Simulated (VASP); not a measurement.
# Ti3Si: single point with PBE

Ti3Si, a slab with vacuum:

```
Ti Si
1.0
     2.90754    0.00000    0.00000
     0.00000    2.90754    0.00000
     0.00000    0.00000   19.30598
Ti Si
3 1
Cartesian
  1.4538 1.4538 4.0000
  0.0000 0.0000 5.9030
  1.4538 1.4538 7.8060
  1.4538 2.9075 10.1608
```

| Item | Value |
| --- | --- |
| Program | VASP 6.6.1 |
| Task | single point |
| Functional | PBE |
| Potentials or basis | VASP PAW PBE potentials, release 64 (Ti_sv, Si) |
| Cutoff | 400 eV |
| k mesh | 9 × 9 × 1 |
| Occupations | gaussian, width 0.1 eV |
| Spin | no spin polarisation |

```yaml
Largest_force: 0.681 eV/Å
Band_gap_on_the_k_mesh: zero (bands 20 and 21 overlap by 0.52 eV)
```

Forces on the atoms (eV/Å):
```
Ti   0.000  0.000  0.059
Ti   0.000  0.000 -0.681
Ti   0.000  0.000  0.622
Si   0.000  0.000  0.000
```

Levels at points of the mesh, in eV from the Fermi level:
| k point | band 18 | band 19 | band 20 | band 21 | band 22 | band 23 |
| --- | --- | --- | --- | --- | --- | --- |
| (0.00, 0.00, 0.00) | -1.28 | -0.58 | -0.01 | 0.74 | 1.05 | 1.07 |

Run time: 2.8 min on 1 thread of Intel Xeon 8481C, with other jobs on the host, peak memory 0.24 GiB.
